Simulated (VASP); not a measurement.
# H5CF in VASP: notebook

The runs below take H5CF through single point, relaxation of the atoms, with PBE+D3(BJ).

Everything below comes from runs of VASP 6.6.1. Logs are shortened: lines on timing, memory, paths and dates and some standing lists are left out, and cuts for length are marked.

## Step 1: The cell of the first run

The cell holds a disordered packing, 28 atoms: a = 7.960 Å, b = 7.960 Å, c = 7.960 Å, α = 90.00°, β = 90.00°, γ = 90.00°.

## Step 2: Single point, PBE+D3(BJ)

Contents of INCAR:

```
SYSTEM = H5CF
ALGO = Normal ; EDIFF = 1E-7
ENCUT = 520 ; GGA = PE
ISIF = 2 ; ISMEAR = -1
IVDW = 12 ; LASPH = .True.
LCHARG = .False. ; LREAL = Auto
LWAVE = .False. ; NBANDS = 52
NELM = 80 ; PREC = Accurate
SIGMA = 0.05
```

Contents of KPOINTS:

```
k-points
0
Gamma
  1 1 1
  0 0 0
```

Contents of POSCAR:

```
H5CF
1.0
    7.9602190000      0.0000000000      0.0000000000
    0.0000000000      7.9602190000      0.0000000000
    0.0000000000      0.0000000000      7.9602190000
F H C
4 20 4
Direct
    1.0279250873      0.0971531763      0.0797921543
    0.6197241150      0.5848160122      0.6814963276
    0.8528060170      0.7941752548      0.5935080548
    0.1562695912      0.7187815664      0.6740242837
    0.9210221038      0.1020944204      0.0293000892
    0.7016008764      0.6648240331      0.6459190973
    0.9650232575      0.7595145439      0.6246077211
    0.1889925998      0.6191927381      0.7325547929
    0.2623581804      0.4863174869      0.9898908155
    0.2873748270      0.2819737752      0.8997891275
    0.3551630161      0.4617508181      0.7852977767
    0.1313824730      0.4161513461      0.8194452883
    0.6353003738      0.2405365823      0.3708399482
    0.5466345369      0.0433599692      0.4324759318
    0.4359756552      0.1754311575      0.2883064417
    0.4549102096      0.2359750521      0.5037905967
    0.7980525261      0.0813122840      0.8245980189
    0.5768126517      0.0847127404      0.8441818355
    0.6891502350      0.2777675690      0.8121236136
    0.6975771923      0.1716757409      1.0102278096
    0.6127624817      0.6600304046      0.2391522537
    0.5419505342      0.8411518582      0.1266108791
    0.6815005133      0.6951851547      0.0277158835
    0.7559770463      0.8271242197      0.1953313398
    0.2592962914      0.4140566425      0.8728418709
    0.5181830805      0.1736685172      0.3986833520
    0.6916672678      0.1545566235      0.8733329588
    0.6483292597      0.7558704126      0.1469520370
```

Potentials or basis: VASP PAW PBE potentials, release 64 (F, H, C).

Started as:

```
$ cat potpaw_PBE.64/F/POTCAR potpaw_PBE.64/H/POTCAR potpaw_PBE.64/C/POTCAR > POTCAR
$ mpirun -np 1 vasp_gam > vasp.out
```

OUTCAR:

```text
SYSTEM = H5CF
   EDIFF = 1E-7
   ENCUT = 520
   GGA = PE
   ISIF = 2
   ISMEAR = -1
   IVDW = 12
   LASPH = .True.
   LREAL = Auto
   NELM = 80
   PREC = Accurate
 IVDW          = 12

 ion  position               nearest neighbor table
   1  0.028  0.097  0.080-   5 0.94
   2  0.620  0.585  0.681-   6 0.95
   3  0.853  0.794  0.594-   7 0.97
   4  0.156  0.719  0.674-   8 0.96
   5  0.921  0.102  0.029-   1 0.94
   6  0.702  0.665  0.646-   2 0.95
[... 16 lines left out ...]
  23  0.682  0.695  0.028-  28 1.10
  24  0.756  0.827  0.195-  28 1.10
  25  0.259  0.414  0.873-   9 1.10  10 1.10  11 1.10  12 1.10
  26  0.518  0.174  0.399-  14 1.10  16 1.10  15 1.10  13 1.10
  27  0.692  0.155  0.873-  18 1.09  19 1.10  17 1.10  20 1.10
  28  0.648  0.756  0.147-  21 1.10  23 1.10  22 1.10  24 1.10

  LATTYP: Found a simple cubic cell.
 ALAT       =     7.9602190000

  Lattice vectors:

 A1 = (   7.9602190000,   0.0000000000,   0.0000000000)
 A2 = (   0.0000000000,   7.9602190000,   0.0000000000)
 A3 = (   0.0000000000,   0.0000000000,   7.9602190000)

Analysis of symmetry for initial positions (statically):
=====================================================================
 Subroutine PRICEL returns:
 Original cell was already a primitive cell.

 Routine SETGRP: Setting up the symmetry group for a
 simple cubic supercell.

 Subroutine GETGRP returns: Found  1 space group operations
 (whereof  1 operations were pure point group operations)
 out of a pool of 48 trial point group operations.

The static configuration has the point symmetry C_1 .

Analysis of symmetry for dynamics (positions and initial velocities):
=====================================================================
 Subroutine PRICEL returns:
 Original cell was already a primitive cell.

 Routine SETGRP: Setting up the symmetry group for a
 simple cubic supercell.

 Subroutine GETGRP returns: Found  1 space group operations
 (whereof  1 operations were pure point group operations)
 out of a pool of 48 trial point group operations.

The dynamic configuration has the point symmetry C_1 .

 Subroutine INISYM returns: Found  1 space group operations
 (whereof  1 operations are pure point group operations),
 and found     1 'primitive' translations

----------------------------------------------------------------------------------------

                                     Primitive cell

  volume of cell :     504.4000

  direct lattice vectors                    reciprocal lattice vectors
     7.960219000  0.000000000  0.000000000     0.125624684  0.000000000  0.000000000
     0.000000000  7.960219000  0.000000000     0.000000000  0.125624684  0.000000000
     0.000000000  0.000000000  7.960219000     0.000000000  0.000000000  0.125624684

  length of vectors
     7.960219000  7.960219000  7.960219000     0.125624684  0.125624684  0.125624684

  position of ions in fractional coordinates (direct lattice)
     0.027925087  0.097153176  0.079792154
     0.619724115  0.584816012  0.681496328
     0.852806017  0.794175255  0.593508055
     0.156269591  0.718781566  0.674024284
     0.921022104  0.102094420  0.029300089
     0.701600876  0.664824033  0.645919097
[... 20 lines left out ...]
     0.691667268  0.154556623  0.873332959
     0.648329260  0.755870413  0.146952037

  ion indices of the primitive-cell ions
   primitive index   ion index
                 1           1
                 2           2
                 3           3
                 4           4
                 5           5
                 6           6
[... 20 lines left out ...]
                27          27
                28          28

----------------------------------------------------------------------------------------

 KPOINTS: k-points

Automatic generation of k-mesh.
 Grid dimensions read from file:
 generate k-points for:    1    1    1

 Generating k-lattice:

  Cartesian coordinates                     Fractional coordinates (reciprocal lattice)
     0.125624684  0.000000000  0.000000000     1.000000000  0.000000000  0.000000000
     0.000000000  0.125624684  0.000000000     0.000000000  1.000000000  0.000000000
     0.000000000  0.000000000  0.125624684     0.000000000  0.000000000  1.000000000

  Length of vectors
     0.125624684  0.125624684  0.125624684

  Shift w.r.t. Gamma in fractional coordinates (k-lattice)
     0.000000000  0.000000000  0.000000000

 Subroutine IBZKPT returns following result:
 ===========================================

 Found      1 irreducible k-points:

 Following reciprocal coordinates:
            Coordinates               Weight
  0.000000  0.000000  0.000000      1.000000
   k-points           NKPTS =      1   k-points in BZ     NKDIM =      1   number of bands    NBANDS=     52
   number of dos      NEDOS =    301   number of ions     NIONS =     28
   total plane-waves  NPLWV = 216000
   dimension x,y,z NGX =    60 NGY =   60 NGZ =   60
   dimension x,y,z NGXF=   120 NGYF=  120 NGZF=  120
   ions per type =               4  20   4
   NGX,Y,Z   is equivalent  to a cutoff of  12.53, 12.53, 12.53 a.u.
   NGXF,Y,Z  is equivalent  to a cutoff of  25.06, 25.06, 25.06 a.u.
 SYSTEM =  H5CF
   PREC   = accura    normal or accurate (medium, high low for compatibility)
   ISTART =      0    job   : 0-new  1-cont  2-samecut
   ICHARG =      2    charge: 1-file 2-atom 10-const
   ISPIN  =      1    spin polarized calculation?
   LNONCOLLINEAR =      F non collinear calculations
   LSORBIT =      F    spin-orbit coupling
   LASPH  =      T    aspherical Exc in radial PAW
   ENCUT  =  520.0 eV  38.22 Ry    6.18 a.u.  14.80 14.80 14.80*2*pi/ulx,y,z
   NELM   =     80;   NELMIN=  2; NELMDL= -5     # of ELM steps
   EDIFF  = 0.1E-06   stopping-criterion for ELM
   LREAL  =      T    real-space projection
   EDIFFG = 0.1E-05   stopping-criterion for IOM
   NSW    =      0    number of steps for IOM
   IBRION =     -1    ionic relax: 0-MD 1-quasi-New 2-CG
   NFREE  =      0    steps in history (QN), initial steepest desc. (CG)
   ISIF   =      2    stress and relaxation
   ISYM   =      2    0-nonsym 1-usesym 2-fastsym
   POTIM  = 0.5000    time-step for ionic-motion
   TEBEG  =    0.0;   TEEND  =   0.0 temperature during run
   PSTRESS=    0.0 pullay stress
   NELECT =      64.0000    total number of electrons
   NUPDOWN=      -1.0000    fix difference up-down
   EMIN   =  10.00;   EMAX   =-10.00  energy-range for DOS
   EFERMI =   0.00;   METHOD = LEGACY
   ISMEAR =    -1;   SIGMA  =   0.05  broadening in eV -4-tet -1-fermi 0-gaus
   EFERMI_NEDOS =   21; number of points for ismear=-14 and -15
   IALGO  =     38    algorithm
   IMIX   =      4    mixing-type and parameters
     AMIX     =   0.40;   BMIX     =  1.00
     AMIX_MAG =   1.60;   BMIX_MAG =  1.00
  volume/ion in A,a.u.               =      18.01       121.57
  Fermi-wavevector in a.u.,A,eV,Ry     =   0.822640  1.554564  9.207559  0.676737
  Thomas-Fermi vector in A             =   1.934010
   LORBIT       =      0    0 simple, 1 ext, 2 COOP (PROOUT), +10 PAW based schemes
   GGA     = PE    functional components
   LHFCALC =     F    Hartree Fock is set to
   AEXX    =    0.0000 exact exchange contribution
   IVDW    =    12    specifies the selected vdW correction
   LEPSILON=     F    determine dielectric tensor
   LRPA    =     F    only Hartree local field effects (RPA)
 non-spin polarized calculation
  energy-cutoff  :      520.00
  volume of cell :      504.40
 maximum number of plane-waves:      6807
 NGX is ok and might be reduce to    60
   NGX = 29   NGY = 29   NGZ = 29

 number of electron      64.0000021 magnetization

 Free energy of the ion-electron system (eV)
  ---------------------------------------------------
  ext. energy  EPLUGINS =         0.00000000
  ---------------------------------------------------
  free energy    TOTEN  =      -128.78940488 eV

  energy without entropy =     -128.78940488  energy(sigma->0) =     -128.78940488

 E-fermi :  -6.0794     XC(G=0):  -4.7202

 val. band max:       -7.2955329882   @ k =   0.0000   0.0000   0.0000
 cond. band min:      -0.2641391626   @ k =   0.0000   0.0000   0.0000
 fundamental gap:      7.0313938256
 Fermi energy:        -6.0794312538

 k-point     1 :       0.0000    0.0000    0.0000
  band No.  band energies     occupation
      1     -29.4395      2.00000
      2     -28.6785      2.00000
      3     -28.0683      2.00000
      4     -27.6108      2.00000
      5     -16.2202      2.00000
      6     -15.9060      2.00000
[... 36 lines left out ...]
     43       3.6410      0.00000
     44       3.7530      0.00000
 [bands above 44 left out]

------------------------ aborting loop because EDIFF is reached ----------------------------------------

 Edisp (eV)   -0.51127

 E8    (eV) :    -0.1045

  FORCE on cell =-STRESS in cart. coord.  units (eV):
  Direction    XX          YY          ZZ          XY          YZ          ZX
  --------------------------------------------------------------------------------------
  -------------------------------------------------------------------------------------
  Total      -1.04176    -0.99257    -0.92136     0.10416     0.01258    -0.08665
  in kB      -3.30905    -3.15280    -2.92660     0.33086     0.03997    -0.27525
  external pressure =       -3.13 kB  Pullay stress =        0.00 kB

 VOLUME and BASIS-vectors are now :
 -----------------------------------------------------------------------------
  energy-cutoff  :      520.00
  volume of cell :      504.40
      direct lattice vectors                 reciprocal lattice vectors
     7.960219000  0.000000000  0.000000000     0.125624684  0.000000000  0.000000000
     0.000000000  7.960219000  0.000000000     0.000000000  0.125624684  0.000000000
     0.000000000  0.000000000  7.960219000     0.000000000  0.000000000  0.125624684

 POSITION                                       TOTAL-FORCE (eV/Angst)
 -----------------------------------------------------------------------------------
      0.22229      0.77336      0.63516         0.185870     -0.023318      0.086869
      4.93314      4.65526      5.42486        -0.158392     -0.155630      0.069408
      6.78852      6.32181      4.72445         0.075921     -0.053762      0.059293
      1.24394      5.72166      5.36538        -0.089595      0.062482     -0.037247
      7.33154      0.81269      0.23324        -0.167269      0.023498     -0.101890
      5.58490      5.29214      5.14166         0.167066      0.131972     -0.061686
[... 20 lines left out ...]
      5.50582      1.23030      6.95192         0.001365     -0.004803     -0.022628
      5.16084      6.01689      1.16977        -0.005647      0.033788     -0.046287
 -----------------------------------------------------------------------------------
    total drift:                               -0.000208      0.005019     -0.016289

  FREE ENERGIE OF THE ION-ELECTRON SYSTEM (eV)
  ---------------------------------------------------
  free  energy   TOTEN  =      -129.3006725396 eV

  energy  without entropy=     -129.3006725395  energy(sigma->0) =     -129.30067254
```

It took 2 min on 1 thread of Intel Xeon 8259CL, shared host; peak memory 0.44 GiB.

What came out:

```yaml
Free_energy: -129.3007 eV
Pressure: -0.3 GPa
Largest_force: 0.233 eV/Å
Dispersion_energy_per_atom: -0.018 eV
```

Forces in eV/Å, atoms in the order of the input:
```
F    0.186 -0.023  0.087
F   -0.158 -0.156  0.069
F    0.076 -0.054  0.059
F   -0.090  0.062 -0.037
H   -0.167  0.023 -0.102
H    0.167  0.132 -0.062
H   -0.015  0.044 -0.020
H    0.041 -0.067  0.014
H   -0.001 -0.017  0.016
H    0.008  0.028 -0.010
H    0.007 -0.026  0.003
H    0.035 -0.014  0.017
H    0.010  0.007 -0.004
H    0.006 -0.016  0.007
H   -0.015  0.001 -0.014
H   -0.005  0.010  0.009
H    0.010 -0.002 -0.013
H   -0.020 -0.005  0.001
H    0.005  0.005  0.007
H   -0.011  0.010  0.024
H   -0.006 -0.016  0.016
H    0.034 -0.020  0.013
H   -0.010  0.014  0.026
H   -0.021 -0.020 -0.013
C   -0.057  0.058 -0.024
C   -0.005  0.012  0.000
C    0.001 -0.005 -0.023
C   -0.006  0.034 -0.046
```

Caveat: the k points lie up to 0.79 Å⁻¹ apart.

## Step 3: Single point, PBE+D3(BJ)

Contents of INCAR:

```
  PREC = Accurate
  ENCUT = 520
  EDIFF = 1E-7
  ISMEAR = -1
  SIGMA = 0.05
  LREAL = Auto
  LASPH = True
  NELM = 80
  ALGO = Normal
  ISIF = 2
  LWAVE = False
  LCHARG = False
  GGA = PE
  IVDW = 12
  NBANDS = 52
```

Contents of KPOINTS:

```
regular mesh
0
Gamma
  1 1 1
```

Contents of POSCAR:

```
H5CF
1.0
    7.9602190000      0.0000000000      0.0000000000
    0.0000000000      7.9602190000      0.0000000000
    0.0000000000      0.0000000000      7.9602190000
F H C
4 20 4
Direct
    1.0396070761      0.0332779789      0.0615184080
    0.5505753045      0.5995061191      0.7122040235
    0.8714081861      0.8211080625      0.6027346735
    0.1909872078      0.7001440538      0.6218421880
    1.0477726806      0.1225343172      0.1308506713
    0.6427963854      0.6668283875      0.6768281124
    0.9641694531      0.7700918781      0.5523214876
    0.2972656908      0.6583989712      0.6659490147
    0.2732839385      0.5232393732      0.9557777242
    0.2712488187      0.2874292780      0.8948120648
    0.2836982249      0.4355533434      0.7211485011
    0.0974973176      0.4138705229      0.8320499725
    0.5964785642      0.1264412449      0.2243028741
    0.5472713753      0.1166550820      0.4590702844
    0.3850145329      0.1989141254      0.3274156151
    0.5732128727      0.3152551456      0.3595001595
    0.7342134682      0.0038818027      0.8890082044
    0.5327114744      0.0768823069      0.9789554785
    0.5777604862      0.1453854473      0.7670517608
    0.6914885131      0.2452570714      0.9269594216
    0.5130763362      0.7718631862      0.1014042453
    0.6973174984      0.8484439938      0.2144915862
    0.7025434853      0.6462761891      0.1393931499
    0.5810392905      0.7189626316      0.3106572822
    0.2227702529      0.4261691795      0.8455797510
    0.5370329635      0.1884998390      0.3369882160
    0.6465274385      0.1151852732      0.8847872150
    0.6287138582      0.7412233256      0.1910877075
```

Potentials or basis: VASP PAW PBE potentials, release 64 (F, H, C).

Started as:

```
$ cat potpaw_PBE.64/F/POTCAR potpaw_PBE.64/H/POTCAR potpaw_PBE.64/C/POTCAR > POTCAR
$ mpirun -np 1 vasp_gam > vasp.out
```

OUTCAR:

```text
PREC = Accurate
   ENCUT = 520
   EDIFF = 1E-7
   ISMEAR = -1
   LREAL = Auto
   LASPH = True
   NELM = 80
   ISIF = 2
   GGA = PE
   IVDW = 12
 IVDW          = 12

 ion  position               nearest neighbor table
   1  0.040  0.033  0.062-   5 0.90
   2  0.551  0.600  0.712-   6 0.95
   3  0.871  0.821  0.603-   7 0.93
[... 300 lines left out ...]
  --------------------------------------------------------------------------------------
  -------------------------------------------------------------------------------------
  Total      -4.78035    -2.35323    -4.16907     2.27015     1.00804    -1.92520
  in kB     -15.18433    -7.47480   -13.24265     7.21091     3.20194    -6.11521
  external pressure =      -11.97 kB  Pullay stress =        0.00 kB

 VOLUME and BASIS-vectors are now :
 -----------------------------------------------------------------------------
  energy-cutoff  :      520.00
  volume of cell :      504.40
      direct lattice vectors                 reciprocal lattice vectors
     7.960219000  0.000000000  0.000000000     0.125624684  0.000000000  0.000000000
     0.000000000  7.960219000  0.000000000     0.000000000  0.125624684  0.000000000
     0.000000000  0.000000000  7.960219000     0.000000000  0.000000000  0.125624684

 POSITION                                       TOTAL-FORCE (eV/Angst)
 -----------------------------------------------------------------------------------
      0.31528      0.26490      0.48970        -0.151241     -1.881480     -1.393363
      4.38270      4.77220      5.66930         0.202559      0.290887     -0.194502
      6.93660      6.53620      4.79790        -0.840509      0.121660      0.147023
      1.52030      5.57330      4.95000         1.119296     -0.132198      0.158240
      0.38028      0.97540      1.04160         0.176692      1.865092      1.413615
      5.11680      5.30810      5.38770        -0.114564     -0.064600      0.073452
[... 20 lines left out ...]
      5.14650      0.91690      7.04310        -2.362885      0.262178      1.807526
      5.00470      5.90030      1.52110        -3.376173      0.778624     -2.282221
 -----------------------------------------------------------------------------------
    total drift:                                0.001948     -0.008096      0.013137

  FREE ENERGIE OF THE ION-ELECTRON SYSTEM (eV)
  ---------------------------------------------------
  free  energy   TOTEN  =      -126.8697058409 eV

  energy  without entropy=     -126.8697058409  energy(sigma->0) =     -126.86970584
```

stdout:

```text
POSCAR found type information on POSCAR F H C
 POSCAR found :  3 types and      28 ions
 scaLAPACK will be used
 LDA part: xc-table for (Slater+PW92), standard interpolation
 POSCAR, INCAR and KPOINTS ok, starting setup
 FFT: planning ... GRIDC
 FFT: planning ... GRID_SOFT
 FFT: planning ... GRID
 WAVECAR not read
 entering main loop
```

Run time: 99 s. Hardware: 1 thread of Intel Xeon 8259CL, shared host; peak memory 0.44 GiB.

Results:

| Item | Value |
| --- | --- |
| Free energy | -126.8697 eV |
| Pressure | -1.2 GPa |
| Largest force | 6.637 eV/Å |
| Dispersion energy per atom | -0.018 eV |

Forces on the atoms (eV/Å):
```
F   -0.151 -1.881 -1.393
F    0.203  0.291 -0.195
F   -0.841  0.122  0.147
F    1.119 -0.132  0.158
H    0.177  1.865  1.414
H   -0.115 -0.065  0.073
H    0.653 -0.245 -0.002
H   -1.043  0.443 -0.405
H   -1.169 -1.690 -2.517
H   -0.829  2.487 -0.782
H    0.004  0.237  0.506
H   -3.588  0.165 -0.149
H   -0.591  0.561  1.061
H    0.435  0.300 -1.034
H    2.512 -0.336 -0.414
H    0.691  0.950 -0.024
H   -0.336  1.277 -0.438
H    1.947  0.735 -1.495
H    0.630 -0.695  0.043
H    0.133 -1.570 -0.093
H    1.865 -0.420  1.312
H    1.536  2.239 -0.268
H    0.973 -1.497 -0.586
H   -0.985 -1.172  1.826
C    5.609 -1.627  3.154
C   -3.100 -1.382  0.573
C   -2.363  0.262  1.808
C   -3.376  0.779 -2.282
```

Stress tensor (GPa, compression positive):
```
-1.52  0.72 -0.61
 0.72 -0.75  0.32
-0.61  0.32 -1.32
```

Caveat: the k points lie up to 0.79 Å⁻¹ apart.

(Part 1 of 2 ends here.)
